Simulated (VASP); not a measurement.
# Ag (Fm-3m) in VASP: a series of runs

The runs below take Ag through single point, with PBE.

All numbers are computed with VASP 6.6.1; they aren't measurements. Logs are shortened: lines on timing, memory, paths and dates and some standing lists are left out, and cuts for length are marked.

### Step 1. The cell of the first run

The structure is cubic, space group Fm-3m (No. 225). Conventional cell: a = 4.148 Å, b = 4.148 Å, c = 4.148 Å, α = 90.00°, β = 90.00°, γ = 90.00°. Within 3.9 Å of Ag (site symmetry m-3m) lie 12 Ag at 2.93 Å.

### Step 2. Single point, PBE

The input, INCAR:

```
SYSTEM = Ag
PREC = Accurate
ENCUT = 500
EDIFF = 1E-6
ISMEAR = 0
SIGMA = 0.1
LREAL = .FALSE.
LASPH = .TRUE.
NELM = 120
ALGO = Normal
ISIF = 2
LWAVE = .FALSE.
LCHARG = .TRUE.
GGA = PE
LELF = .TRUE.
LVHAR = .TRUE.
NBANDS = 12
GGA_COMPAT = .FALSE.
```

The input, KPOINTS:

```
Automatic mesh
0
G
  18 18 18
  0 0 0
```

The input, POSCAR:

```
Ag
1.0
    0.0000000000      2.0739533066      2.0739533066
    2.0739533066      0.0000000000      2.0739533066
    2.0739533066      2.0739533066      0.0000000000
Ag
1
Direct
    0.0000000000      0.0000000000      0.0000000000
```

Potentials or basis: VASP PAW PBE potentials, release 64 (Ag).

On the command line:

```sh
> cat potpaw_PBE.64/Ag/POTCAR > POTCAR
> mpirun -np 1 vasp_std > vasp.out
```

OUTCAR:

```text
SYSTEM = Ag
   PREC = Accurate
   ENCUT = 500
   EDIFF = 1E-6
   ISMEAR = 0
   LREAL = .FALSE.
   LASPH = .TRUE.
   NELM = 120
   ISIF = 2
   GGA = PE

 ion  position               nearest neighbor table
   1  0.000  0.000  0.000-

  LATTYP: Found a face centered cubic cell.
 ALAT       =     4.1479066132

  Lattice vectors:

 A1 = (   0.0000000000,   2.0739533066,   2.0739533066)
 A2 = (   2.0739533066,   0.0000000000,   2.0739533066)
 A3 = (   2.0739533066,   2.0739533066,   0.0000000000)

Analysis of symmetry for initial positions (statically):
=====================================================================
 Subroutine PRICEL returns:
 Original cell was already a primitive cell.

 Routine SETGRP: Setting up the symmetry group for a
 face centered cubic supercell.

 Subroutine GETGRP returns: Found 48 space group operations
 (whereof 48 operations were pure point group operations)
 out of a pool of 48 trial point group operations.

The static configuration has the point symmetry O_h .

Analysis of symmetry for dynamics (positions and initial velocities):
=====================================================================
 Subroutine PRICEL returns:
 Original cell was already a primitive cell.

 Routine SETGRP: Setting up the symmetry group for a
 face centered cubic supercell.

 Subroutine GETGRP returns: Found 48 space group operations
 (whereof 48 operations were pure point group operations)
 out of a pool of 48 trial point group operations.

The dynamic configuration has the point symmetry O_h .

 Subroutine INISYM returns: Found 48 space group operations
 (whereof 48 operations are pure point group operations),
 and found     1 'primitive' translations

----------------------------------------------------------------------------------------

                                     Primitive cell

  volume of cell :      17.8413

  direct lattice vectors                    reciprocal lattice vectors
     0.000000000  2.073953307  2.073953307    -0.241085466  0.241085466  0.241085466
     2.073953307  0.000000000  2.073953307     0.241085466 -0.241085466  0.241085466
     2.073953307  2.073953307  0.000000000     0.241085466  0.241085466 -0.241085466

  length of vectors
     2.933012894  2.933012894  2.933012894     0.417572277  0.417572277  0.417572277

  position of ions in fractional coordinates (direct lattice)
     0.000000000  0.000000000  0.000000000

  ion indices of the primitive-cell ions
   primitive index   ion index
                 1           1

[... 81 lines left out ...]
   PSTRESS=    0.0 pullay stress
   NELECT =      11.0000    total number of electrons
   NUPDOWN=      -1.0000    fix difference up-down
   EMIN   =  10.00;   EMAX   =-10.00  energy-range for DOS
   EFERMI =   0.00;   METHOD = LEGACY
   ISMEAR =     0;   SIGMA  =   0.10  broadening in eV -4-tet -1-fermi 0-gaus
   EFERMI_NEDOS =   21; number of points for ismear=-14 and -15
   IALGO  =     38    algorithm
   IMIX   =      4    mixing-type and parameters
     AMIX     =   0.40;   BMIX     =  1.00
     AMIX_MAG =   1.60;   BMIX_MAG =  1.00
  volume/ion in A,a.u.               =      17.84       120.40
  Fermi-wavevector in a.u.,A,eV,Ry     =   1.393360  2.633069 26.415069  1.941453
  Thomas-Fermi vector in A             =   2.517014
   LORBIT       =      0    0 simple, 1 ext, 2 COOP (PROOUT), +10 PAW based schemes
   GGA     = PE    functional components
   LHFCALC =     F    Hartree Fock is set to
   AEXX    =    0.0000 exact exchange contribution
   IVDW    =     0    specifies the selected vdW correction
   LEPSILON=     F    determine dielectric tensor
   LRPA    =     F    only Hartree local field effects (RPA)
 non-spin polarized calculation
 Gauss-broadening in eV      SIGMA  =   0.10
  energy-cutoff  :      500.00
  volume of cell :       17.84
 maximum number of plane-waves:       467
 NGX is ok and might be reduce to    24

 number of electron      11.0000000 magnetization

 Free energy of the ion-electron system (eV)
  ---------------------------------------------------
  ext. energy  EPLUGINS =         0.00000000
  ---------------------------------------------------
  free energy    TOTEN  =        -2.72084497 eV

  energy without entropy =       -2.71975770  energy(sigma->0) =       -2.72030134

 E-fermi :   7.7845     XC(G=0): -11.9411

 val. band max:        7.7540227650   @ k =   0.5000   0.1667   0.0556
 cond. band min:       7.8937170268   @ k =   0.5000   0.3333   0.1111
 fundamental gap:      0.1396942618
 Fermi energy:         7.7845428130

 k-point     1 :       0.0000    0.0000    0.0000
  band No.  band energies     occupation
      1       0.3752      2.00000
      2       3.1682      2.00000
      3       3.1682      2.00000
      4       3.1682      2.00000
      5       4.1219      2.00000
      6       4.1219      2.00000
      7      23.7349      0.00000
      8      27.0449      0.00000
      9      27.0449      0.00000
     10      27.0449      0.00000
     11      31.7442      0.00000
     12      32.6040      0.00000
[... 331 lines left out ...]
 k-point    24 :      -0.2222    0.0556    0.0000
  band No.  band energies     occupation
      1       1.7349      2.00000
      2       3.1934      2.00000
      3       3.3953      2.00000
      4       3.4225      2.00000
      5       4.0810      2.00000
      6       4.4235      2.00000
      7      19.0343      0.00000
      8      23.7901      0.00000
      9      26.0011      0.00000
     10      28.3980      0.00000
     11      29.1523      0.00000
     12      30.0567      0.00000

 [... further k-points ...]

------------------------ aborting loop because EDIFF is reached ----------------------------------------

  FORCE on cell =-STRESS in cart. coord.  units (eV):
  Direction    XX          YY          ZZ          XY          YZ          ZX
  --------------------------------------------------------------------------------------
  -------------------------------------------------------------------------------------
  Total       -0.0128581     -0.0128581     -0.0128581      0.0000000      0.0000000     -0.0000000
  in kB       -1.1546775     -1.1546775     -1.1546775      0.0000000      0.0000000     -0.0000000
  external PRESSURE =      -1.1546775 kB  Pullay stress =       0.0000000 kB

 VOLUME and BASIS-vectors are now :
 -----------------------------------------------------------------------------
  energy-cutoff  :      500.00
  volume of cell :       17.84
      direct lattice vectors                 reciprocal lattice vectors
     0.000000000  2.073953307  2.073953307    -0.241085466  0.241085466  0.241085466
     2.073953307  0.000000000  2.073953307     0.241085466 -0.241085466  0.241085466
     2.073953307  2.073953307  0.000000000     0.241085466  0.241085466 -0.241085466

 POSITION                                       TOTAL-FORCE (eV/Angst)
 -----------------------------------------------------------------------------------
      0.00000      0.00000      0.00000         0.000000      0.000000      0.000000
 -----------------------------------------------------------------------------------
    total drift:                               -0.000000      0.000000     -0.000000

  FREE ENERGIE OF THE ION-ELECTRON SYSTEM (eV)
  ---------------------------------------------------
  free  energy   TOTEN  =        -2.7208449740 eV

  energy  without entropy=       -2.7197576974  energy(sigma->0) =       -2.72030134
```

OSZICAR:

```text
N       E                     dE             d eps       ncg     rms          rms(c)
DAV:   1     0.507486159294E+02    0.50749E+02   -0.53356E+03  4720   0.794E+02
DAV:   2    -0.218985150296E+01   -0.52938E+02   -0.50173E+02  5436   0.190E+02
DAV:   3    -0.295910573701E+01   -0.76925E+00   -0.76882E+00  5532   0.242E+01
DAV:   4    -0.296147055950E+01   -0.23648E-02   -0.23647E-02  5440   0.141E+00
DAV:   5    -0.296148991625E+01   -0.19357E-04   -0.19356E-04  5544   0.115E-01    0.464E+00
DAV:   6    -0.272994789119E+01    0.23154E+00   -0.93674E-01  5144   0.860E+00    0.306E+00
DAV:   7    -0.272331882071E+01    0.66291E-02   -0.81306E-03  5456   0.858E-01    0.176E+00
DAV:   8    -0.272083250270E+01    0.24863E-02   -0.70271E-04  5296   0.204E-01    0.833E-02
DAV:   9    -0.272083972079E+01   -0.72181E-05   -0.86982E-06  5540   0.216E-02    0.256E-02
DAV:  10    -0.272084538646E+01   -0.56657E-05   -0.42794E-06  5360   0.195E-02    0.519E-03
DAV:  11    -0.272084497398E+01    0.41248E-06   -0.85487E-08  2912   0.246E-03
   1 F= -.27208450E+01 E0= -.27203013E+01  d E =-.108728E-02
```

stdout:

```text
POSCAR found type information on POSCAR Ag
 POSCAR found :  1 types and       1 ions
 scaLAPACK will be used
 LDA part: xc-table for (Slater+PW92), standard interpolation
 POSCAR, INCAR and KPOINTS ok, starting setup
 FFT: planning ... GRIDC
 FFT: planning ... GRID_SOFT
 FFT: planning ... GRID
 WAVECAR not read
 entering main loop
```

Run time: 14 s. Hardware: 1 thread of Intel Xeon 8481C, shared host; peak memory 0.16 GiB.

Results:

```yaml
Free_energy: -2.7208 eV
Pressure: -0.1 GPa
Band_gap_on_the_k_mesh: zero (an odd number of electrons rules out a gap without spin polarisation)
```

### Step 3. Single point, PBE

This run uses another cell than the first one, of 16.73 Å³/atom.

The input, INCAR:

```
ALGO = Normal
EDIFF = 1E-6
ENCUT = 500
GGA = PE
GGA_COMPAT = F
ISIF = 2
ISMEAR = 0
LASPH = T
LCHARG = F
LREAL = F
LWAVE = F
NBANDS = 12
NELM = 120
PREC = Accurate
SIGMA = 0.1
```

The input, KPOINTS:

```
k-points
0
Gamma
  8 8 8
```

The input, POSCAR:

```
Ag
1.0
    0.0000000000      2.0300000000      2.0300000000
    2.0300000000      0.0000000000      2.0300000000
    2.0300000000      2.0300000000      0.0000000000
Ag
1
Direct
    0.0000000000      0.0000000000      0.0000000000
```

Potentials or basis: VASP PAW PBE potentials, release 64 (Ag).

On the command line:

```sh
> cat potpaw_PBE.64/Ag/POTCAR > POTCAR
> mpirun -np 1 vasp_std > vasp.out
```

OUTCAR:

```text
EDIFF = 1E-6
   ENCUT = 500
   GGA = PE
   ISIF = 2
   ISMEAR = 0
   LASPH = T
   LREAL = F
   NELM = 120
   PREC = Accurate

 ion  position               nearest neighbor table
   1  0.000  0.000  0.000-

  LATTYP: Found a face centered cubic cell.
 ALAT       =     4.0600000000

  Lattice vectors:

 A1 = (   0.0000000000,   2.0300000000,   2.0300000000)
 A2 = (   2.0300000000,   0.0000000000,   2.0300000000)
 A3 = (   2.0300000000,   2.0300000000,   0.0000000000)

Analysis of symmetry for initial positions (statically):
[... 538 lines left out ...]

 [... further k-points ...]

------------------------ aborting loop because EDIFF is reached ----------------------------------------

  FORCE on cell =-STRESS in cart. coord.  units (eV):
  Direction    XX          YY          ZZ          XY          YZ          ZX
  --------------------------------------------------------------------------------------
  -------------------------------------------------------------------------------------
  Total        0.7849838      0.7849838      0.7849838      0.0000000      0.0000000      0.0000000
  in kB       75.1714931     75.1714931     75.1714931      0.0000000      0.0000000      0.0000000
  external PRESSURE =      75.1714931 kB  Pullay stress =       0.0000000 kB

 VOLUME and BASIS-vectors are now :
 -----------------------------------------------------------------------------
  energy-cutoff  :      500.00
  volume of cell :       16.73
      direct lattice vectors                 reciprocal lattice vectors
     0.000000000  2.030000000  2.030000000    -0.246305419  0.246305419  0.246305419
     2.030000000  0.000000000  2.030000000     0.246305419 -0.246305419  0.246305419
     2.030000000  2.030000000  0.000000000     0.246305419  0.246305419 -0.246305419

 POSITION                                       TOTAL-FORCE (eV/Angst)
 -----------------------------------------------------------------------------------
      0.00000      0.00000      0.00000         0.000000      0.000000      0.000000
 -----------------------------------------------------------------------------------
    total drift:                               -0.000000      0.000000     -0.000000

  FREE ENERGIE OF THE ION-ELECTRON SYSTEM (eV)
  ---------------------------------------------------
  free  energy   TOTEN  =        -2.6654707059 eV

  energy  without entropy=       -2.6624368367  energy(sigma->0) =       -2.66395377
```

stdout:

```text
POSCAR found type information on POSCAR Ag
 POSCAR found :  1 types and       1 ions
 scaLAPACK will be used
 LDA part: xc-table for (Slater+PW92), standard interpolation
 POSCAR, INCAR and KPOINTS ok, starting setup
 FFT: planning ... GRIDC
 FFT: planning ... GRID_SOFT
 FFT: planning ... GRID
 WAVECAR not read
 entering main loop
```

Run time: 3.6 s. Hardware: 1 thread of Intel Xeon 8481C, shared host; peak memory 0.14 GiB.

What came out:

```yaml
Free_energy: -2.6655 eV
Pressure: 7.5 GPa
Band_gap_on_the_k_mesh: zero (an odd number of electrons rules out a gap without spin polarisation)
```

Caveat: the cell stands under pressure.

The gap in the log of VASP goes by the Fermi energy; the results here count the filled bands.